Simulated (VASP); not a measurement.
# SiGe (P6_3/mmc) in VASP: notebook

The runs below take SiGe through single point, with PBE.

All numbers are computed with VASP 6.6.1; they aren't measurements. Logs are shortened: lines on timing, memory, paths and dates and some standing lists are left out, and cuts for length are marked.

### Step 1. The cell of the first run

Symmetry: P6_3/mmc, No. 194, hexagonal system. The conventional cell has a = 3.686 Å, b = 3.686 Å, c = 6.131 Å, α = 90.00°, β = 90.00°, γ = 120.00°. Ge (site symmetry -3m) has 6 Si at 2.62 Å and 2 Ge at 3.07 Å within 3.5 Å. Si (site symmetry -6m2) has 6 Ge at 2.62 Å within 3.5 Å.

### Step 2. Single point, PBE

File INCAR:

```
SYSTEM = SiGe
  ALGO = Fast
  EDIFF = 1E-6
  ENCUT = 520
  GGA = PE
  ISIF = 2
  ISMEAR = -1
  ISYM = 0
  LASPH = .TRUE.
  LCHARG = .TRUE.
  LELF = .TRUE.
  LREAL = .FALSE.
  LVHAR = .TRUE.
  LWAVE = .FALSE.
  NBANDS = 26
  NELM = 100
  PREC = Accurate
  SIGMA = 0.02
```

File KPOINTS:

```
k-points
0
G
  6 6 4
  0 0 0
```

File POSCAR:

```
SiGe
1.0
    3.6862437509      0.0000000000      0.0000000000
   -1.8431218755      3.1923807328      0.0000000000
    0.0000000000      0.0000000000      6.1306785931
Ge Si
2 2
Direct
    0.0000000000      0.0000000000      0.0000000000
    0.0000000000      0.0000000000      0.5000000000
    0.3333333333      0.6666666667      0.2500000000
    0.6666666667      0.3333333333      0.7500000000
```

Potentials or basis: VASP PAW PBE potentials, release 64 (Ge_d, Si).

Command:

```
> cat potpaw_PBE.64/Ge_d/POTCAR potpaw_PBE.64/Si/POTCAR > POTCAR
> mpirun -np 1 vasp_std > vasp.out
```

OUTCAR:

```text
SYSTEM = SiGe
   EDIFF = 1E-6
   ENCUT = 520
   GGA = PE
   ISIF = 2
   ISMEAR = -1
   ISYM = 0
   LASPH = .TRUE.
   LREAL = .FALSE.
   NELM = 100
   PREC = Accurate

 ion  position               nearest neighbor table
   1  0.000  0.000  0.000-   3 2.62   4 2.62   4 2.62   3 2.62   4 2.62   3 2.62
   2  0.000  0.000  0.500-   3 2.62   4 2.62   4 2.62   3 2.62   4 2.62   3 2.62
   3  0.333  0.667  0.250-   1 2.62   2 2.62   1 2.62   2 2.62   1 2.62   2 2.62
   4  0.667  0.333  0.750-   1 2.62   2 2.62   1 2.62   2 2.62   1 2.62   2 2.62

IMPORTANT INFORMATION: All symmetrisations will be switched off!
NOSYMM: (Re-)initialisation of all symmetry stuff for point group C_1.

----------------------------------------------------------------------------------------

                                     Primitive cell

  volume of cell :      72.1452

  direct lattice vectors                    reciprocal lattice vectors
     3.686243751  0.000000000  0.000000000     0.271278859  0.156622922  0.000000000
    -1.843121876  3.192380733  0.000000000     0.000000000  0.313245845  0.000000000
     0.000000000  0.000000000  6.130678593     0.000000000  0.000000000  0.163114080

  length of vectors
     3.686243751  3.686243751  6.130678593     0.313245845  0.313245845  0.163114080

  position of ions in fractional coordinates (direct lattice)
     0.000000000  0.000000000  0.000000000
     0.000000000  0.000000000  0.500000000
     0.333333333  0.666666667  0.250000000
     0.666666667  0.333333333  0.750000000

  ion indices of the primitive-cell ions
   primitive index   ion index
                 1           1
                 2           2
                 3           3
                 4           4

----------------------------------------------------------------------------------------

 KPOINTS: k-points

Automatic generation of k-mesh.
 Grid dimensions read from file:
 generate k-points for:    6    6    4

 Generating k-lattice:

  Cartesian coordinates                     Fractional coordinates (reciprocal lattice)
     0.045213143  0.026103820  0.000000000     0.166666667 -0.000000000  0.000000000
     0.000000000  0.052207641  0.000000000     0.000000000  0.166666667  0.000000000
     0.000000000  0.000000000  0.040778520     0.000000000  0.000000000  0.250000000

  Length of vectors
     0.052207641  0.052207641  0.040778520

  Shift w.r.t. Gamma in fractional coordinates (k-lattice)
     0.000000000  0.000000000  0.000000000

 Subroutine IBZKPT returns following result:
 ===========================================

 Found     76 irreducible k-points:

 Following reciprocal coordinates:
            Coordinates               Weight
  0.000000  0.000000  0.000000      1.000000
  0.166667  0.000000  0.000000      2.000000
  0.000000  0.166667  0.000000      2.000000
 -0.166667  0.166667  0.000000      2.000000
  0.333333  0.000000  0.000000      2.000000
  0.000000  0.333333  0.000000      2.000000
[... 16 lines left out ...]
  0.000000  0.166667  0.250000      2.000000
 -0.166667  0.166667  0.250000      2.000000
 [... further k-points ...]
   k-points           NKPTS =     76   k-points in BZ     NKDIM =     76   number of bands    NBANDS=     26
   number of dos      NEDOS =    301   number of ions     NIONS =      4
   total plane-waves  NPLWV =  37632
   dimension x,y,z NGX =    28 NGY =   28 NGZ =   48
   dimension x,y,z NGXF=    56 NGYF=   56 NGZF=   96
   ions per type =               2   2
   NGX,Y,Z   is equivalent  to a cutoff of  12.63, 12.63, 13.02 a.u.
   NGXF,Y,Z  is equivalent  to a cutoff of  25.26, 25.26, 26.03 a.u.
 SYSTEM =  SiGe
   PREC   = accura    normal or accurate (medium, high low for compatibility)
   ISTART =      0    job   : 0-new  1-cont  2-samecut
   ICHARG =      2    charge: 1-file 2-atom 10-const
   ISPIN  =      1    spin polarized calculation?
   LNONCOLLINEAR =      F non collinear calculations
   LSORBIT =      F    spin-orbit coupling
   LASPH  =      T    aspherical Exc in radial PAW
   ENCUT  =  520.0 eV  38.22 Ry    6.18 a.u.   6.85  6.85 11.40*2*pi/ulx,y,z
   NELM   =    100;   NELMIN=  2; NELMDL= -5     # of ELM steps
   EDIFF  = 0.1E-05   stopping-criterion for ELM
   LREAL  =      F    real-space projection
   EDIFFG = 0.1E-04   stopping-criterion for IOM
   NSW    =      0    number of steps for IOM
   IBRION =     -1    ionic relax: 0-MD 1-quasi-New 2-CG
   NFREE  =      0    steps in history (QN), initial steepest desc. (CG)
   ISIF   =      2    stress and relaxation
   ISYM   =      0    0-nonsym 1-usesym 2-fastsym
   POTIM  = 0.5000    time-step for ionic-motion
   TEBEG  =    0.0;   TEEND  =   0.0 temperature during run
   PSTRESS=    0.0 pullay stress
   NELECT =      36.0000    total number of electrons
   NUPDOWN=      -1.0000    fix difference up-down
   EMIN   =  10.00;   EMAX   =-10.00  energy-range for DOS
   EFERMI =   0.00;   METHOD = LEGACY
   ISMEAR =    -1;   SIGMA  =   0.02  broadening in eV -4-tet -1-fermi 0-gaus
   EFERMI_NEDOS =   21; number of points for ismear=-14 and -15
   IALGO  =     68    algorithm
   IMIX   =      4    mixing-type and parameters
     AMIX     =   0.40;   BMIX     =  1.00
     AMIX_MAG =   1.60;   BMIX_MAG =  1.00
  volume/ion in A,a.u.               =      18.04       121.71
  Fermi-wavevector in a.u.,A,eV,Ry     =   1.298494  2.453798 22.940597  1.686086
  Thomas-Fermi vector in A             =   2.429819
   LORBIT       =      0    0 simple, 1 ext, 2 COOP (PROOUT), +10 PAW based schemes
   GGA     = PE    functional components
   LHFCALC =     F    Hartree Fock is set to
   AEXX    =    0.0000 exact exchange contribution
   IVDW    =     0    specifies the selected vdW correction
   LEPSILON=     F    determine dielectric tensor
   LRPA    =     F    only Hartree local field effects (RPA)
 non-spin polarized calculation
 RMM-DIIS sequential band-by-band and
  energy-cutoff  :      520.00
  volume of cell :       72.15
 maximum number of plane-waves:      1965
   NGX = 13   NGY = 13   NGZ = 23

 number of electron      36.0000026 magnetization

 Free energy of the ion-electron system (eV)
  ---------------------------------------------------
  ext. energy  EPLUGINS =         0.00000000
  ---------------------------------------------------
  free energy    TOTEN  =       -18.32680427 eV

  energy without entropy =      -18.32543515  energy(sigma->0) =      -18.32611971

 E-fermi :   7.2276     XC(G=0): -10.7673

 val. band max:        7.0780854316   @ k =   0.3333  -0.1667   0.2500
 cond. band min:       7.2453408739   @ k =  -0.1667   0.1667   0.0000
 fundamental gap:      0.1672554423
 Fermi energy:         7.2275583378

 k-point     1 :       0.0000    0.0000    0.0000
  band No.  band energies     occupation
      1     -17.4590      2.00000
      2     -17.4336      2.00000
      3     -17.4336      2.00000
      4     -17.4071      2.00000
      5     -17.4071      2.00000
      6     -17.3889      2.00000
[... 18 lines left out ...]
     25      12.1563      0.00000
     26      12.2886      0.00000

 k-point     2 :       0.1667    0.0000    0.0000
  band No.  band energies     occupation
      1     -17.4574      2.00000
      2     -17.4368      2.00000
      3     -17.4339      2.00000
      4     -17.4086      2.00000
      5     -17.4066      2.00000
      6     -17.3894      2.00000
[... 18 lines left out ...]
     25      12.3806      0.00000
     26      13.1629      0.00000

 k-point     3 :       0.0000    0.1667    0.0000
  band No.  band energies     occupation
      1     -17.4574      2.00000
      2     -17.4368      2.00000
      3     -17.4339      2.00000
      4     -17.4086      2.00000
      5     -17.4066      2.00000
      6     -17.3894      2.00000
[... 18 lines left out ...]
     25      12.3806      0.00000
     26      13.1607      0.00000

 k-point     4 :      -0.1667    0.1667    0.0000
  band No.  band energies     occupation
      1     -17.4574      2.00000
      2     -17.4368      2.00000
      3     -17.4339      2.00000
      4     -17.4086      2.00000
      5     -17.4066      2.00000
      6     -17.3894      2.00000
[... 18 lines left out ...]
     25      12.3806      0.00000
     26      13.1588      0.00000

 k-point     5 :       0.3333    0.0000    0.0000
  band No.  band energies     occupation
      1     -17.4544      2.00000
      2     -17.4430      2.00000
      3     -17.4347      2.00000
      4     -17.4116      2.00000
      5     -17.4061      2.00000
      6     -17.3901      2.00000
[... 18 lines left out ...]
     25      14.7428      0.00000
     26      15.7587      0.00000

 k-point     6 :       0.0000    0.3333    0.0000
  band No.  band energies     occupation
      1     -17.4544      2.00000
      2     -17.4430      2.00000
      3     -17.4347      2.00000
      4     -17.4116      2.00000
      5     -17.4061      2.00000
      6     -17.3901      2.00000
[... 427 lines left out ...]
 k-point    21 :       0.0000    0.0000    0.2500
  band No.  band energies     occupation
      1     -17.4479      2.00000
      2     -17.4296      2.00000
      3     -17.4296      2.00000
      4     -17.4107      2.00000
      5     -17.4107      2.00000
      6     -17.3943      2.00000
[... 18 lines left out ...]
     25      12.3929      0.00000
     26      13.0813      0.00000

 k-point    22 :       0.1667    0.0000    0.2500
  band No.  band energies     occupation
      1     -17.4462      2.00000
      2     -17.4325      2.00000
      3     -17.4298      2.00000
      4     -17.4125      2.00000
      5     -17.4104      2.00000
      6     -17.3924      2.00000
[... 18 lines left out ...]
     25      12.6507      0.00000
     26      13.8413      0.00000

 k-point    23 :       0.0000    0.1667    0.2500
  band No.  band energies     occupation
      1     -17.4462      2.00000
      2     -17.4325      2.00000
      3     -17.4298      2.00000
      4     -17.4125      2.00000
      5     -17.4104      2.00000
      6     -17.3924      2.00000
[... 18 lines left out ...]
     25      12.6507      0.00000
     26      13.8388      0.00000

 k-point    24 :      -0.1667    0.1667    0.2500
  band No.  band energies     occupation
      1     -17.4462      2.00000
      2     -17.4325      2.00000
      3     -17.4298      2.00000
      4     -17.4125      2.00000
      5     -17.4104      2.00000
      6     -17.3924      2.00000
[... 18 lines left out ...]
     25      12.6507      0.00000
     26      13.8369      0.00000

 [... further k-points ...]
[... 5 lines left out ...]
  --------------------------------------------------------------------------------------
  -------------------------------------------------------------------------------------
  Total        0.2252333      0.2251787      1.6393025     -0.0000160     -0.0000053     -0.0000016
  in kB        5.0019104      5.0006977     36.4051150     -0.0003559     -0.0001177     -0.0000348
  external PRESSURE =      15.4692410 kB  Pullay stress =       0.0000000 kB

 VOLUME and BASIS-vectors are now :
 -----------------------------------------------------------------------------
  energy-cutoff  :      520.00
  volume of cell :       72.15
      direct lattice vectors                 reciprocal lattice vectors
     3.686243751  0.000000000  0.000000000     0.271278859  0.156622922  0.000000000
    -1.843121876  3.192380733  0.000000000     0.000000000  0.313245845  0.000000000
     0.000000000  0.000000000  6.130678593     0.000000000  0.000000000  0.163114080

 POSITION                                       TOTAL-FORCE (eV/Angst)
 -----------------------------------------------------------------------------------
      0.00000      0.00000      0.00000         0.000009     -0.000003     -0.000002
      0.00000      0.00000      3.06534        -0.000006      0.000005     -0.000001
     -0.00000      2.12825      1.53267        -0.000001      0.000001      0.000014
      1.84312      1.06413      4.59801        -0.000003     -0.000003     -0.000011
 -----------------------------------------------------------------------------------
    total drift:                                0.000002     -0.000011     -0.000017

  FREE ENERGIE OF THE ION-ELECTRON SYSTEM (eV)
  ---------------------------------------------------
  free  energy   TOTEN  =       -18.3268042741 eV

  energy  without entropy=      -18.3254351535  energy(sigma->0) =      -18.32611971
```

It took 58 s on 1 thread of Intel Xeon 6975P-C (Granite Rapids), shared host; peak memory 0.26 GiB.

Results:

```yaml
Free_energy: -18.3268 eV
Pressure: 1.5 GPa
Band_gap_on_the_k_mesh: zero (bands 18 and 19 overlap by 4.12 eV)
```

Levels at points of the mesh, in eV from the Fermi level:
| k point | band 14 | band 15 | band 16 | band 17 | band 18 | band 19 | band 20 | band 21 | band 22 | band 23 |
| --- | --- | --- | --- | --- | --- | --- | --- | --- | --- | --- |
| (0.00, 0.00, 0.00) | -0.58 | -0.58 | 0.40 | 0.44 | 1.18 | 1.18 | 2.86 | 2.86 | 3.05 | 4.75 |
| (0.50, 0.00, 0.00) | -5.65 | -5.64 | -4.67 | -2.87 | 0.53 | 0.87 | 1.04 | 1.59 | 2.86 | 3.78 |
| (0.00, 0.50, 0.00) | -5.65 | -5.64 | -4.67 | -2.87 | 0.53 | 0.87 | 1.04 | 1.59 | 2.86 | 3.78 |
| (0.50, 0.50, 0.00) | -5.65 | -5.64 | -4.67 | -2.87 | 0.53 | 0.87 | 1.04 | 1.59 | 2.86 | 3.78 |
| (0.00, 0.00, 0.50) | -4.71 | 0.21 | 0.21 | 0.21 | 0.21 | 2.05 | 2.05 | 3.21 | 3.21 | 3.21 |
| (0.50, 0.00, 0.50) | -7.79 | -1.89 | -1.89 | -1.64 | -1.64 | -1.44 | -1.44 | 2.36 | 2.36 | 5.41 |
| (0.00, 0.50, 0.50) | -7.79 | -1.89 | -1.89 | -1.64 | -1.64 | -1.44 | -1.44 | 2.36 | 2.36 | 5.41 |
| (0.50, 0.50, 0.50) | -7.79 | -1.89 | -1.89 | -1.64 | -1.64 | -1.44 | -1.44 | 2.36 | 2.36 | 5.41 |

### Step 3. Single point, PBE

File INCAR:

```
SYSTEM = SiGe
PREC     = Accurate       ! precision mode
ENCUT    = 520            ! plane-wave cutoff, eV
EDIFF    = 1E-7           ! SCF threshold, eV
ISMEAR   = -1             ! smearing method
SIGMA    = 0.02           ! smearing width, eV
LREAL    = .False.        ! projectors in reciprocal space
LASPH    = .True.         ! aspherical terms in the spheres
NELM     = 100            ! most SCF steps
ALGO     = Fast           ! electronic algorithm
ISIF     = 2              ! what is computed and relaxed
LWAVE    = .False.        ! write WAVECAR
LCHARG   = .False.        ! write CHGCAR
GGA      = PE             ! functional
NBANDS   = 26             ! bands
```

File KPOINTS:

```
Automatic mesh
0
Gamma
  6 6 4
  0 0 0.5
```

POSCAR is that of step 2.

Potentials or basis: VASP PAW PBE potentials, release 64 (Ge_d, Si).

Command:

```
> cat potpaw_PBE.64/Ge_d/POTCAR potpaw_PBE.64/Si/POTCAR > POTCAR
> mpirun -np 1 vasp_std > vasp.out
```

OUTCAR:

```text
SYSTEM = SiGe
   PREC = Accurate
   ENCUT = 520
   EDIFF = 1E-7
   ISMEAR = -1
   LREAL = .False.
   LASPH = .True.
   NELM = 100
   ISIF = 2
   GGA = PE

 ion  position               nearest neighbor table
   1  0.000  0.000  0.000-   3 2.62   4 2.62   4 2.62   3 2.62   4 2.62   3 2.62
   2  0.000  0.000  0.500-   3 2.62   4 2.62   4 2.62   3 2.62   4 2.62   3 2.62
   3  0.333  0.667  0.250-   1 2.62   2 2.62   1 2.62   2 2.62   1 2.62   2 2.62
   4  0.667  0.333  0.750-   1 2.62   2 2.62   1 2.62   2 2.62   1 2.62   2 2.62

  LATTYP: Found a hexagonal cell.
 ALAT       =     3.6862437509
 C/A-ratio  =     1.6631234957
[... 594 lines left out ...]
  --------------------------------------------------------------------------------------
  -------------------------------------------------------------------------------------
  Total        0.3781946      0.3781946      3.1261557     -0.0000000      0.0000000      0.0000000
  in kB        8.3988275      8.3988275     69.4246844     -0.0000000      0.0000000      0.0000000
  external PRESSURE =      28.7407798 kB  Pullay stress =       0.0000000 kB

 VOLUME and BASIS-vectors are now :
 -----------------------------------------------------------------------------
  energy-cutoff  :      520.00
  volume of cell :       72.15
      direct lattice vectors                 reciprocal lattice vectors
     3.686243751  0.000000000  0.000000000     0.271278859  0.156622922  0.000000000
    -1.843121876  3.192380733  0.000000000     0.000000000  0.313245845  0.000000000
     0.000000000  0.000000000  6.130678593     0.000000000  0.000000000  0.163114080

 POSITION                                       TOTAL-FORCE (eV/Angst)
 -----------------------------------------------------------------------------------
      0.00000      0.00000      0.00000        -0.000000      0.000000      0.000000
      0.00000      0.00000      3.06534        -0.000000      0.000000      0.000000
     -0.00000      2.12825      1.53267         0.000000      0.000000     -0.000000
      1.84312      1.06413      4.59801        -0.000000     -0.000000      0.000000
 -----------------------------------------------------------------------------------
    total drift:                               -0.000000      0.000000      0.000000

  FREE ENERGIE OF THE ION-ELECTRON SYSTEM (eV)
  ---------------------------------------------------
  free  energy   TOTEN  =       -18.1537209777 eV

  energy  without entropy=      -18.1482987294  energy(sigma->0) =      -18.15100985
```

OSZICAR:

```text
N       E                     dE             d eps       ncg     rms          rms(c)
DAV:   1     0.249062523636E+03    0.24906E+03   -0.17391E+04   840   0.311E+03
DAV:   2     0.202262154687E+02   -0.22884E+03   -0.22122E+03   728   0.626E+02
DAV:   3    -0.167276039950E+02   -0.36954E+02   -0.36259E+02   890   0.145E+02
DAV:   4    -0.181689334362E+02   -0.14413E+01   -0.14234E+01   848   0.308E+01
DAV:   5    -0.181995645245E+02   -0.30631E-01   -0.30615E-01   934   0.511E+00    0.401E+00
RMM:   6    -0.181690816304E+02    0.30483E-01   -0.27801E-02   962   0.173E+00    0.236E+00
RMM:   7    -0.181534857253E+02    0.15596E-01   -0.28379E-02   987   0.151E+00    0.153E-01
RMM:   8    -0.181534956383E+02   -0.99129E-05   -0.43421E-03  1010   0.804E-01    0.107E-01
RMM:   9    -0.181536849734E+02   -0.18934E-03   -0.12484E-03  1069   0.278E-01    0.424E-02
RMM:  10    -0.181537195173E+02   -0.34544E-04   -0.21940E-04  1102   0.114E-01    0.118E-02
RMM:  11    -0.181537204607E+02   -0.94340E-06   -0.44758E-05  1022   0.699E-02    0.109E-02
RMM:  12    -0.181537209420E+02   -0.48137E-06   -0.10878E-05  1151   0.252E-02    0.669E-03
RMM:  13    -0.181537209209E+02    0.21099E-07   -0.13246E-06   979   0.998E-03    0.149E-03
RMM:  14    -0.181537209777E+02   -0.56718E-07   -0.39517E-07   747   0.622E-03
   1 F= -.18153721E+02 E0= -.18151010E+02  d E =-.542225E-02
```

Run time: 15 s. Hardware: 1 thread of Intel Xeon 6975P-C (Granite Rapids), shared host; peak memory 0.18 GiB.

What came out:

- Free energy: -18.1537 eV
- Pressure: 2.9 GPa
- Band gap on the k mesh: zero (bands 18 and 19 overlap by 3.38 eV)

Stress tensor (GPa, compression positive):
```
0.84 0.00 0.00
0.00 0.84 0.00
0.00 0.00 6.94
```
